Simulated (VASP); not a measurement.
Set up this calculation in VASP 6.6.1, as the native input.

| Property | Result |
| --- | --- |
| Task | single point |
| Functional | LDA |
| Potentials or basis | VASP PAW LDA potentials, release 64 (Al, O) |
| Cutoff | 520 eV |
| k mesh | 12 × 12 × 2 |
| Occupations | gaussian, width 0.01 eV |
| Spin | no spin polarisation |
| Dipole correction | no |
| Further INCAR settings | ALGO = Normal; EDIFF = 1e-06; NBANDS = 20 |

The structure of Al2O3 lies in POSCAR:

```
Al2O3
1.0
    2.8843249500      0.0000000000      0.0000000000
   -1.4421624700      2.4978986800      0.0000000000
    0.0000000000      0.0000000000      9.3367544600
Al O
2 3
Direct
    0.0000000000      0.0000000000      0.1499923300
    0.0000000000      0.0000000000      0.8500076700
    0.3233249210      0.6466498420      0.2223169200
    0.6666666667      0.3333333333      0.0000000000
    0.3333333333      0.6666666667      0.7776830800
```

The input as run:

INCAR

```
ALGO = Normal
EDIFF = 1E-6
ENCUT = 520
ISIF = 2
ISMEAR = 0
LASPH = T
LCHARG = F
LREAL = F
LWAVE = F
NBANDS = 20
NELM = 60
PREC = Accurate
SIGMA = 0.01
```

KPOINTS

```
k-points
0
Gamma
  12 12 2
```

Potentials or basis: VASP PAW LDA potentials, release 64 (Al, O).

Run with:

```bash
$ cat potpaw_LDA.64/Al/POTCAR potpaw_LDA.64/O/POTCAR > POTCAR
$ mpirun -np 1 vasp_std > vasp.out
```

Results of the run:

```
Pressure               : -6.2 GPa
Largest force          : 1.052 eV/Å
Band gap on the k mesh : 4.74 eV (least direct gap 4.99 eV)
```

Caveat: the cell stands under tension; forces of over 1 eV/Å act on the atoms, so gaps and moduli don't describe the material at rest.

Wall time 120 s on 1 thread of Intel Xeon 8259CL, with other jobs on the host, peak memory 0.22 GiB.
